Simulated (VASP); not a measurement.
# P (Pm-3m) in VASP: notebook

The runs below take P through single point, with r2SCAN+rVV10.

Program: VASP 6.6.1. These are calculated values, not measurements. Logs are shortened: lines on timing, memory, paths and dates and some standing lists are left out, and cuts for length are marked.

**1. The cell of the first run**

It takes space group Pm-3m (No. 221, cubic). Conventional cell: a = 2.039 Å, b = 2.039 Å, c = 2.039 Å, α = 90.00°, β = 90.00°, γ = 90.00°. P (site symmetry m-3m) has 6 P at 2.04 Å within 2.7 Å.

This isn't the form of P at room conditions, which is orthorhombic.

**2. Single point, r2SCAN+rVV10**

The input, POSCAR:

```
P
1.0
    2.0389621430      0.0000000000      0.0000000000
    0.0000000000      2.0389621430      0.0000000000
    0.0000000000      0.0000000000      2.0389621430
P
1
Direct
    0.0000000000      0.0000000000      0.0000000000
```

The input, INCAR.step1:

```
SYSTEM = P
PREC = Accurate ; ENCUT = 550
ISMEAR = 0 ; SIGMA = 0.1
LREAL = .FALSE. ; LASPH = .TRUE.
NELM = 120 ; NBANDS = 8
GGA = PE ; ALGO = Normal
EDIFF = 1E-5 ; LWAVE = .TRUE.
LCHARG = .FALSE. ; GGA_COMPAT = .FALSE.
```

The input, INCAR.step2:

```
SYSTEM = P
PREC = Accurate ; ENCUT = 550
EDIFF = 1E-6 ; ISMEAR = 0
SIGMA = 0.1 ; LREAL = .FALSE.
LASPH = .TRUE. ; NELM = 120
ALGO = Normal ; ISIF = 2
LWAVE = .FALSE. ; LCHARG = .FALSE.
METAGGA = R2SCAN ; LMIXTAU = .TRUE.
LUSE_VDW = .TRUE. ; IVDW_NL = 2
BPARAM = 11.95 ; CPARAM = 0.0093
NBANDS = 8 ; ISTART = 1
GGA_COMPAT = .FALSE.
```

The input, KPOINTS:

```
regular mesh
0
G
  8 8 8
  0 0 0
```

Potentials or basis: VASP PAW PBE potentials, release 64 (P).

On the command line:

```
$ cat potpaw_PBE.64/P/POTCAR > POTCAR
$ cp INCAR.step1 INCAR
$ mpirun -np 1 vasp_std > vasp.out
$ cp INCAR.step2 INCAR
$ mpirun -np 1 vasp_std > vasp.out
```

OUTCAR:

```text
SYSTEM = P
   PREC = Accurate
   ENCUT = 550
   EDIFF = 1E-6
   ISMEAR = 0
   LREAL = .FALSE.
   LASPH = .TRUE.
   NELM = 120
   ISIF = 2
   METAGGA = R2SCAN
   IVDW_NL = 2
   BPARAM = 11.95
   ISTART = 1

 ion  position               nearest neighbor table
   1  0.000  0.000  0.000-

  LATTYP: Found a simple cubic cell.
 ALAT       =     2.0389621430

  Lattice vectors:

 A1 = (   2.0389621430,   0.0000000000,   0.0000000000)
 A2 = (   0.0000000000,   2.0389621430,   0.0000000000)
 A3 = (   0.0000000000,   0.0000000000,   2.0389621430)

Analysis of symmetry for initial positions (statically):
=====================================================================
 Subroutine PRICEL returns:
 Original cell was already a primitive cell.

 Routine SETGRP: Setting up the symmetry group for a
 simple cubic supercell.

 Subroutine GETGRP returns: Found 48 space group operations
 (whereof 48 operations were pure point group operations)
 out of a pool of 48 trial point group operations.

The static configuration has the point symmetry O_h .

Analysis of symmetry for dynamics (positions and initial velocities):
=====================================================================
 Subroutine PRICEL returns:
 Original cell was already a primitive cell.

 Routine SETGRP: Setting up the symmetry group for a
 simple cubic supercell.

 Subroutine GETGRP returns: Found 48 space group operations
 (whereof 48 operations were pure point group operations)
 out of a pool of 48 trial point group operations.

The dynamic configuration has the point symmetry O_h .

 Subroutine INISYM returns: Found 48 space group operations
 (whereof 48 operations are pure point group operations),
 and found     1 'primitive' translations

----------------------------------------------------------------------------------------

                                     Primitive cell

  volume of cell :       8.4767

  direct lattice vectors                    reciprocal lattice vectors
     2.038962143  0.000000000  0.000000000     0.490445594  0.000000000  0.000000000
     0.000000000  2.038962143  0.000000000     0.000000000  0.490445594  0.000000000
     0.000000000  0.000000000  2.038962143     0.000000000  0.000000000  0.490445594

  length of vectors
     2.038962143  2.038962143  2.038962143     0.490445594  0.490445594  0.490445594

  position of ions in fractional coordinates (direct lattice)
     0.000000000  0.000000000  0.000000000

  ion indices of the primitive-cell ions
   primitive index   ion index
                 1           1

----------------------------------------------------------------------------------------

 KPOINTS: regular mesh

Automatic generation of k-mesh.
 Grid dimensions read from file:
 generate k-points for:    8    8    8

 Generating k-lattice:

  Cartesian coordinates                     Fractional coordinates (reciprocal lattice)
     0.061305699  0.000000000  0.000000000     0.125000000  0.000000000  0.000000000
     0.000000000  0.061305699  0.000000000     0.000000000  0.125000000  0.000000000
     0.000000000  0.000000000  0.061305699     0.000000000  0.000000000  0.125000000

  Length of vectors
     0.061305699  0.061305699  0.061305699

  Shift w.r.t. Gamma in fractional coordinates (k-lattice)
     0.000000000  0.000000000  0.000000000

 Subroutine IBZKPT returns following result:
 ===========================================

 Found     35 irreducible k-points:

 Following reciprocal coordinates:
            Coordinates               Weight
  0.000000  0.000000  0.000000      1.000000
  0.125000  0.000000  0.000000      6.000000
  0.250000  0.000000  0.000000      6.000000
  0.375000  0.000000  0.000000      6.000000
  0.500000  0.000000  0.000000      3.000000
  0.125000  0.125000  0.000000     12.000000
[... 16 lines left out ...]
  0.375000  0.375000  0.125000     24.000000
  0.500000  0.375000  0.125000     24.000000
 [... further k-points ...]
   k-points           NKPTS =     35   k-points in BZ     NKDIM =     35   number of bands    NBANDS=      8
   number of dos      NEDOS =    301   number of ions     NIONS =      1
   total plane-waves  NPLWV =   4096
   dimension x,y,z NGX =    16 NGY =   16 NGZ =   16
   dimension x,y,z NGXF=    32 NGYF=   32 NGZF=   32
   ions per type =               1
   NGX,Y,Z   is equivalent  to a cutoff of  13.05, 13.05, 13.05 a.u.
   NGXF,Y,Z  is equivalent  to a cutoff of  26.09, 26.09, 26.09 a.u.
 SYSTEM =  P
   PREC   = accura    normal or accurate (medium, high low for compatibility)
   ISTART =      1    job   : 0-new  1-cont  2-samecut
   ICHARG =      0    charge: 1-file 2-atom 10-const
   ISPIN  =      1    spin polarized calculation?
   LNONCOLLINEAR =      F non collinear calculations
   LSORBIT =      F    spin-orbit coupling
   LASPH  =      T    aspherical Exc in radial PAW
   ENCUT  =  550.0 eV  40.42 Ry    6.36 a.u.   3.90  3.90  3.90*2*pi/ulx,y,z
   NELM   =    120;   NELMIN=  2; NELMDL=  0     # of ELM steps
   EDIFF  = 0.1E-05   stopping-criterion for ELM
   LREAL  =      F    real-space projection
   EDIFFG = 0.1E-04   stopping-criterion for IOM
   NSW    =      0    number of steps for IOM
   IBRION =     -1    ionic relax: 0-MD 1-quasi-New 2-CG
   NFREE  =      0    steps in history (QN), initial steepest desc. (CG)
   ISIF   =      2    stress and relaxation
   ISYM   =      2    0-nonsym 1-usesym 2-fastsym
   POTIM  = 0.5000    time-step for ionic-motion
   TEBEG  =    0.0;   TEEND  =   0.0 temperature during run
   PSTRESS=    0.0 pullay stress
   NELECT =       5.0000    total number of electrons
   NUPDOWN=      -1.0000    fix difference up-down
   EMIN   =  10.00;   EMAX   =-10.00  energy-range for DOS
   EFERMI =   0.00;   METHOD = LEGACY
   ISMEAR =     0;   SIGMA  =   0.10  broadening in eV -4-tet -1-fermi 0-gaus
   EFERMI_NEDOS =   21; number of points for ismear=-14 and -15
   IALGO  =     38    algorithm
   IMIX   =      4    mixing-type and parameters
     AMIX     =   0.40;   BMIX     =  1.00
     AMIX_MAG =   1.60;   BMIX_MAG =  1.00
  volume/ion in A,a.u.               =       8.48        57.20
  Fermi-wavevector in a.u.,A,eV,Ry     =   1.372953  2.594505 25.646981  1.885000
  Thomas-Fermi vector in A             =   2.498514
   LORBIT       =      0    0 simple, 1 ext, 2 COOP (PROOUT), +10 PAW based schemes
   METAGGA = R2SCAN    functional components
   LHFCALC =     F    Hartree Fock is set to
   AEXX    =    0.0000 exact exchange contribution
   IVDW_NL    =     2    kernel type
   BPARAM     =11.9500
   IVDW    =     0    specifies the selected vdW correction
   LEPSILON=     F    determine dielectric tensor
   LRPA    =     F    only Hartree local field effects (RPA)
 non-spin polarized calculation
 Gauss-broadening in eV      SIGMA  =   0.10
  energy-cutoff  :      550.00
  volume of cell :        8.48
 maximum number of plane-waves:       280
 NGX is ok and might be reduce to    16

 number of electron       4.9999999 magnetization

 Free energy of the ion-electron system (eV)
  ---------------------------------------------------
  ext. energy  EPLUGINS =         0.00000000
  ---------------------------------------------------
  free energy    TOTEN  =        -6.42814928 eV

  energy without entropy =       -6.42360435  energy(sigma->0) =       -6.42587682

 E-fermi :  18.9203     XC(G=0): -14.6770

 val. band max:       18.8767050497   @ k =   0.5000   0.3750   0.0000
 cond. band min:      18.9995192767   @ k =   0.3750   0.2500   0.1250
 fundamental gap:      0.1228142271
 Fermi energy:        18.9203069618

 k-point     1 :       0.0000    0.0000    0.0000
  band No.  band energies     occupation
      1      -5.2728      2.00000
      2      25.1189      0.00000
      3      25.1189      0.00000
      4      28.3448      0.00000
      5      28.3448      0.00000
      6      28.3448      0.00000
      7      43.3287      0.00000
      8      54.4046      0.00000

 k-point     2 :       0.1250    0.0000    0.0000
  band No.  band energies     occupation
      1      -4.7160      2.00000
      2      19.9598      0.00000
      3      25.5689      0.00000
      4      28.7998      0.00000
      5      28.7998      0.00000
      6      32.9791      0.00000
      7      44.9611      0.00000
      8      50.8775      0.00000

 k-point     3 :       0.2500    0.0000    0.0000
  band No.  band energies     occupation
      1      -3.0578      2.00000
      2      13.7932      2.00000
      3      26.8256      0.00000
      4      30.1635      0.00000
      5      30.1635      0.00000
      6      37.4699      0.00000
      7      45.2872      0.00000
      8      45.2872      0.00000

 k-point     4 :       0.3750    0.0000    0.0000
  band No.  band energies     occupation
      1      -0.3419      2.00000
      2       8.2590      2.00000
      3      28.4736      0.00000
      4      32.4079      0.00000
      5      32.4079      0.00000
      6      40.2560      0.00000
      7      40.2560      0.00000
      8      40.9120      0.00000

 k-point     5 :       0.5000    0.0000    0.0000
  band No.  band energies     occupation
      1       2.7957      2.00000
      2       4.1686      2.00000
      3      29.3695      0.00000
      4      34.7119      0.00000
      5      34.7119      0.00000
      6      37.0015      0.00000
      7      37.0015      0.00000
      8      42.7846      0.00000

 k-point     6 :       0.1250    0.1250    0.0000
  band No.  band energies     occupation
      1      -4.1606      2.00000
      2      19.4112      0.00000
      3      21.8611      0.00000
      4      29.2535      0.00000
      5      30.7259      0.00000
      6      36.0398      0.00000
      7      45.4481      0.00000
      8      47.4095      0.00000

 k-point     7 :       0.2500    0.1250    0.0000
  band No.  band energies     occupation
      1      -2.5067      2.00000
      2      14.1974      2.00000
      3      22.3913      0.00000
      4      30.6121      0.00000
      5      32.1415      0.00000
      6      40.0758      0.00000
      7      41.3583      0.00000
      8      45.6130      0.00000
[... 133 lines left out ...]
 k-point    20 :       0.2500    0.2500    0.1250
  band No.  band energies     occupation
      1      -0.3212      2.00000
      2      14.8788      2.00000
      3      17.7374      2.00000
      4      26.4435      0.00000
      5      33.6960      0.00000
      6      40.4306      0.00000
      7      41.9884      0.00000
      8      43.8835      0.00000

 k-point    21 :       0.3750    0.2500    0.1250
  band No.  band energies     occupation
      1       2.3562      2.00000
      2      10.6572      2.00000
      3      18.9995      0.26262
      4      27.0601      0.00000
      5      30.1952      0.00000
      6      36.6892      0.00000
      7      44.0894      0.00000
      8      44.7593      0.00000

 k-point    22 :       0.5000    0.2500    0.1250
  band No.  band energies     occupation
      1       5.4844      2.00000
      2       6.6933      2.00000
      3      20.8471      0.00000
      4      24.9806      0.00000
      5      32.0746      0.00000
      6      33.1910      0.00000
      7      45.4591      0.00000
      8      45.9116      0.00000

 k-point    23 :       0.3750    0.3750    0.1250
  band No.  band energies     occupation
      1       4.9848      2.00000
      2      11.8665      2.00000
      3      15.0988      2.00000
      4      22.5041      0.00000
      5      31.4787      0.00000
      6      37.4196      0.00000
      7      41.0130      0.00000
      8      47.0547      0.00000

 k-point    24 :       0.5000    0.3750    0.1250
  band No.  band energies     occupation
      1       8.0752      2.00000
      2       9.0326      2.00000
      3      16.1585      2.00000
      4      19.3845      0.00000
      5      33.9206      0.00000
      6      35.1555      0.00000
      7      41.1219      0.00000
      8      48.5604      0.00000

 [... further k-points ...]

------------------------ aborting loop because EDIFF is reached ----------------------------------------

  FORCE on cell =-STRESS in cart. coord.  units (eV):
  Direction    XX          YY          ZZ          XY          YZ          ZX
  --------------------------------------------------------------------------------------
  -------------------------------------------------------------------------------------
  Total       10.4430304     10.4430304     10.4430304      0.0000000      0.0000000     -0.0000000
  in kB     1973.8295120   1973.8295120   1973.8295120      0.0000000      0.0000000     -0.0000000
  external PRESSURE =    1973.8295120 kB  Pullay stress =       0.0000000 kB

 VOLUME and BASIS-vectors are now :
 -----------------------------------------------------------------------------
  energy-cutoff  :      550.00
  volume of cell :        8.48
      direct lattice vectors                 reciprocal lattice vectors
     2.038962143  0.000000000  0.000000000     0.490445594  0.000000000  0.000000000
     0.000000000  2.038962143  0.000000000     0.000000000  0.490445594  0.000000000
     0.000000000  0.000000000  2.038962143     0.000000000  0.000000000  0.490445594

 POSITION                                       TOTAL-FORCE (eV/Angst)
 -----------------------------------------------------------------------------------
      0.00000      0.00000      0.00000         0.000000      0.000000      0.000000
 -----------------------------------------------------------------------------------
    total drift:                                0.000000      0.000000      0.000000

  FREE ENERGIE OF THE ION-ELECTRON SYSTEM (eV)
  ---------------------------------------------------
  free  energy   TOTEN  =        -6.4281492810 eV

  energy  without entropy=       -6.4236043520  energy(sigma->0) =       -6.42587682
```

Run time: 14 s. Hardware: 1 thread of Intel Xeon 8259CL, shared host; peak memory 0.14 GiB.

Results:

```
Free energy            : -6.4281 eV
Pressure               : 197.4 GPa
Band gap on the k mesh : zero (an odd number of electrons rules out a gap without spin polarisation)
```

Levels at points of the mesh, in eV from the Fermi level:
| k point | band 1 | band 2 | band 3 | band 4 | band 5 | band 6 | band 7 | band 8 |
| --- | --- | --- | --- | --- | --- | --- | --- | --- |
| (0.00, 0.00, 0.00) | -24.19 | 6.20 | 6.20 | 9.42 | 9.42 | 9.42 | 24.41 | 35.48 |
| (0.50, 0.00, 0.00) | -16.12 | -14.75 | 10.45 | 15.79 | 15.79 | 18.08 | 18.08 | 23.86 |
| (0.50, 0.50, 0.00) | -8.55 | -8.55 | -6.77 | -2.98 | 22.40 | 22.40 | 22.40 | 28.22 |
| (0.50, 0.50, 0.50) | -2.47 | -2.47 | -2.47 | 2.60 | 2.60 | 2.60 | 8.47 | 11.99 |

Caveat: the k points lie up to 0.39 Å⁻¹ apart, too coarse for converged energies and pressures of a metal; the PAW data sets were made with another functional, which shifts forces and pressure a little; an odd number of electrons without spin polarisation forces a metal; a magnetic or distorted state may lie lower.

(Continued in part 2 of 2.)

The gap in the log of VASP goes by the Fermi energy; the results here count the filled bands.